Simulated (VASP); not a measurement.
# Al in VASP: single point with PBE

Aim: the single point of Al with PBE.

Everything below comes from runs of VASP 6.6.1. Logs are shortened: lines on timing, memory, paths and dates and some standing lists are left out, and cuts for length are marked.

**1. The cell of the first run**

The cell holds a slab with vacuum, 8 atoms: a = 3.941 Å, b = 3.941 Å, c = 29.290 Å, α = 90.00°, β = 90.00°, γ = 90.00°.

**2. Single point, PBE**

The input, INCAR:

```
ALGO = Normal
DIPOL = 0.5 0.5 0.704
EDIFF = 1E-6
ENCUT = 400
GGA = PE
GGA_COMPAT = False
IDIPOL = 3
ISIF = 2
ISMEAR = 1
LASPH = True
LCHARG = False
LDIPOL = True
LREAL = False
LWAVE = False
NBANDS = 22
NELM = 120
NELMDL = -8
PREC = Accurate
SIGMA = 0.1
```

The input, KPOINTS:

```
k-points
0
Gamma
  8 8 1
```

The input, POSCAR:

```
Al
1.0
    3.9414296015      0.0000000000      0.0000000000
    0.0000000000      3.9414296015      0.0000000000
    0.0000000000      0.0000000000     29.2904672871
Al
8
Direct
    0.5000000000      0.0000000000      0.5992138913
    0.0000000000      0.5000000000      0.5992138913
    0.0000000000      0.0000000000      0.6695366392
    0.5000000000      0.5000000000      0.6697887570
    0.5000000000      0.0000000000      0.7390448830
    0.0000000000      0.5000000000      0.7390448830
    0.0000000000      0.0000000000      0.8095110108
    0.5000000000      0.5000000000      0.8098022003
```

Potentials or basis: VASP PAW PBE potentials, release 64 (Al).

Launch:

```bash
$ cat potpaw_PBE.64/Al/POTCAR > POTCAR
$ mpirun -np 1 vasp_std > vasp.out
```

OUTCAR:

```text
EDIFF = 1E-6
   ENCUT = 400
   GGA = PE
   ISIF = 2
   ISMEAR = 1
   LASPH = True
   LREAL = False
   NELM = 120
   NELMDL = -8
   PREC = Accurate

 ion  position               nearest neighbor table
   1  0.500  0.000  0.599-   2 2.79   2 2.79   2 2.79   2 2.79   3 2.85   3 2.85   4 2.86   4 2.86

   2  0.000  0.500  0.599-   1 2.79   1 2.79   1 2.79   1 2.79   3 2.85   3 2.85   4 2.86   4 2.86

   3  0.000  0.000  0.670-   4 2.79   4 2.79   4 2.79   4 2.79   6 2.83   6 2.83   5 2.83   5 2.83
                             1 2.85   2 2.85   2 2.85   1 2.85
   4  0.500  0.500  0.670-   3 2.79   3 2.79   3 2.79   3 2.79   5 2.83   6 2.83   6 2.83   5 2.83
                             2 2.86   1 2.86   2 2.86   1 2.86
   5  0.500  0.000  0.739-   6 2.79   6 2.79   6 2.79   6 2.79   4 2.83   4 2.83   3 2.83   3 2.83
                             7 2.85   7 2.85   8 2.86   8 2.86
   6  0.000  0.500  0.739-   5 2.79   5 2.79   5 2.79   5 2.79   4 2.83   4 2.83   3 2.83   3 2.83
                             7 2.85   7 2.85   8 2.86   8 2.86
   7  0.000  0.000  0.810-   8 2.79   8 2.79   8 2.79   8 2.79   6 2.85   5 2.85   5 2.85   6 2.85

   8  0.500  0.500  0.810-   7 2.79   7 2.79   7 2.79   7 2.79   6 2.86   6 2.86   5 2.86   5 2.86

  LATTYP: Found a simple tetragonal cell.
 ALAT       =     3.9414296015
 C/A-ratio  =     7.4314323097

  Lattice vectors:

 A1 = (   3.9414296015,   0.0000000000,   0.0000000000)
 A2 = (   0.0000000000,   3.9414296015,   0.0000000000)
 A3 = (   0.0000000000,   0.0000000000,  29.2904672871)

Analysis of symmetry for initial positions (statically):
=====================================================================
 Subroutine PRICEL returns:
 Original cell was already a primitive cell.

 Routine SETGRP: Setting up the symmetry group for a
 simple tetragonal supercell.

 Subroutine GETGRP returns: Found  8 space group operations
 (whereof  8 operations were pure point group operations)
 out of a pool of 16 trial point group operations.

The static configuration has the point symmetry C_4v.

Analysis of symmetry for dynamics (positions and initial velocities):
=====================================================================
 Subroutine PRICEL returns:
 Original cell was already a primitive cell.

 Routine SETGRP: Setting up the symmetry group for a
 simple tetragonal supercell.

 Subroutine GETGRP returns: Found  8 space group operations
 (whereof  8 operations were pure point group operations)
 out of a pool of 16 trial point group operations.

The dynamic configuration has the point symmetry C_4v.

 Subroutine INISYM returns: Found  8 space group operations
[... 115 lines left out ...]
   EFERMI_NEDOS =   21; number of points for ismear=-14 and -15
   IALGO  =     38    algorithm
   IMIX   =      4    mixing-type and parameters
     AMIX     =   0.40;   BMIX     =  1.00
     AMIX_MAG =   1.60;   BMIX_MAG =  1.00
  volume/ion in A,a.u.               =      56.88       383.83
  Fermi-wavevector in a.u.,A,eV,Ry     =   0.613951  1.160200  5.128529  0.376936
  Thomas-Fermi vector in A             =   1.670786
   LORBIT       =      0    0 simple, 1 ext, 2 COOP (PROOUT), +10 PAW based schemes
   GGA     = PE    functional components
   LHFCALC =     F    Hartree Fock is set to
   AEXX    =    0.0000 exact exchange contribution
   IVDW    =     0    specifies the selected vdW correction
   LEPSILON=     F    determine dielectric tensor
   LRPA    =     F    only Hartree local field effects (RPA)
 non-spin polarized calculation
 Methfessel and Paxton  Order N= 1 SIGMA  =   0.10
  energy-cutoff  :      400.00
  volume of cell :      455.02
 maximum number of plane-waves:      8351
 NGX is ok and might be reduce to    28

 dipolmoment           0.000000      0.000000      0.000082 electrons x Angstroem

 number of electron      24.0000001 magnetization

 dipolmoment           0.000000      0.000000     -0.000148 electrons x Angstroem

 Free energy of the ion-electron system (eV)
  ---------------------------------------------------
  ext. energy  EPLUGINS =         0.00000000
  ---------------------------------------------------
  free energy    TOTEN  =       -28.13705779 eV

  energy without entropy =      -28.13187848  energy(sigma->0) =      -28.13533135

 E-fermi :  -0.6765     XC(G=0):  -3.5804

 val. band max:       -0.7171124354   @ k =   0.5000   0.5000   0.0000
 cond. band min:      -0.6673229957   @ k =   0.5000   0.2500   0.0000
 fundamental gap:      0.0497894397
 Fermi energy:        -0.6764551986

 k-point     1 :       0.0000    0.0000    0.0000
  band No.  band energies     occupation
      1     -11.4915      2.00000
      2     -10.1252      2.00000
      3      -8.0632      2.00000
      4      -5.2664      2.00000
      5      -2.9600      2.00000
      6      -2.9600      2.00000
[... 364 lines left out ...]
     21       5.1171      0.00000
     22       5.1238      0.00000

------------------------ aborting loop because EDIFF is reached ----------------------------------------

 vacuum level on the upper side and lower side of the slab       (xc-potential included)        -0.115        -0.113

  FORCE on cell =-STRESS in cart. coord.  units (eV):
  Direction    XX          YY          ZZ          XY          YZ          ZX
  --------------------------------------------------------------------------------------
  -------------------------------------------------------------------------------------
  Total        0.7315189      0.7315189      0.0943467      0.0000000      0.0000000      0.0000000
  in kB        2.5757414      2.5757414      0.3322030      0.0000000      0.0000000      0.0000000
  external PRESSURE =       1.8278952 kB  Pullay stress =       0.0000000 kB

 VOLUME and BASIS-vectors are now :
 -----------------------------------------------------------------------------
  energy-cutoff  :      400.00
  volume of cell :      455.02
      direct lattice vectors                 reciprocal lattice vectors
     3.941429601  0.000000000  0.000000000     0.253715048  0.000000000  0.000000000
     0.000000000  3.941429601  0.000000000     0.000000000  0.253715048  0.000000000
     0.000000000  0.000000000 29.290467287     0.000000000  0.000000000  0.034140800

 POSITION                                       TOTAL-FORCE (eV/Angst)
 -----------------------------------------------------------------------------------
      1.97071      0.00000     17.55125         0.000000     -0.000000     -0.011717
      0.00000      1.97071     17.55125         0.000000      0.000000     -0.011717
      0.00000      0.00000     19.61104         0.000000     -0.000000      0.012278
      1.97071      1.97071     19.61843         0.000000      0.000000     -0.019972
      1.97071      0.00000     21.64697         0.000000      0.000000      0.015259
      0.00000      1.97071     21.64697         0.000000      0.000000      0.015259
      0.00000      0.00000     23.71096         0.000000      0.000000      0.010372
      1.97071      1.97071     23.71948         0.000000     -0.000000     -0.009761
 -----------------------------------------------------------------------------------
    total drift:                               -0.000000     -0.000000     -0.000000

  FREE ENERGIE OF THE ION-ELECTRON SYSTEM (eV)
  ---------------------------------------------------
  free  energy   TOTEN  =       -28.1370577861 eV

  energy  without entropy=      -28.1318784779  energy(sigma->0) =      -28.13533135

 vacuum level on the upper side and lower side of the slab         3.437         3.439
```

OSZICAR:

```text
N       E                     dE             d eps       ncg     rms          rms(c)
DAV:   1     0.736547155617E+02    0.73655E+02   -0.61782E+03   660   0.605E+02
DAV:   2    -0.252654018524E+02   -0.98920E+02   -0.96330E+02   962   0.124E+02
DAV:   3    -0.293412245736E+02   -0.40758E+01   -0.40028E+01   812   0.260E+01
[... 19 lines left out ...]
DAV:  23    -0.281370327359E+02   -0.51011E-04   -0.35066E-06   716   0.397E-03    0.760E-04
DAV:  24    -0.281370523515E+02   -0.19616E-04   -0.12360E-06   664   0.211E-03    0.395E-04
DAV:  25    -0.281370555382E+02   -0.31867E-05   -0.56566E-08   600   0.808E-04    0.154E-04
DAV:  26    -0.281370575085E+02   -0.19704E-05   -0.80603E-08   552   0.665E-04    0.985E-05
DAV:  27    -0.281370577861E+02   -0.27761E-06   -0.11335E-08   608   0.370E-04
   1 F= -.28137058E+02 E0= -.28135331E+02  d E =-.517931E-02
```

Run time: 2.1 min. Hardware: 1 thread of Intel Xeon 8481C, shared host; peak memory 0.41 GiB.

What came out:

```
Free energy            : -28.1371 eV
Largest force          : 0.020 eV/Å
Band gap on the k mesh : zero (bands 12 and 13 overlap by 2.04 eV)
```

Forces on the atoms (eV/Å):
```
Al   0.000  0.000 -0.012
Al   0.000  0.000 -0.012
Al   0.000  0.000  0.012
Al   0.000  0.000 -0.020
Al   0.000  0.000  0.015
Al   0.000  0.000  0.015
Al   0.000  0.000  0.010
Al   0.000  0.000 -0.010
```

The gap in the log of VASP goes by the Fermi energy; the results here count the filled bands.